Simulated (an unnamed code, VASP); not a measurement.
Two plane-wave programs on Hf

```xyz
1
Lattice="-1.8050 1.8050 1.8050 1.8050 -1.8050 1.8050 1.8050 1.8050 -1.8050" Properties=species:S:1:pos:R:3 pbc="T T T"
Hf    0.0000    0.0000    0.0000
```

Alike in both runs: task single point; functional PBE; k mesh 10 × 10 × 10; occupations methfessel-paxton of order 1, width 0.5 eV; no spin polarisation.

|  | VASP | unnamed code |
| --- | --- | --- |
| version | VASP 6.6.1 | unnamed code |
| potentials or method | VASP PAW PBE potentials, release 64 (Hf_pv), cutoff 500 eV | plane waves, PAW |
| valence electrons in the cell | 10 | 26 |

```tsv
	VASP	unnamed code	unnamed code less VASP
pressure (GPa)	-5.1	-4.7	+0.36
```

VASP's potentials hold 10 valence electrons a cell and the unnamed code's 26, so a difference there can come from the potentials and not from the codes.

Spin-orbit coupling is off throughout.
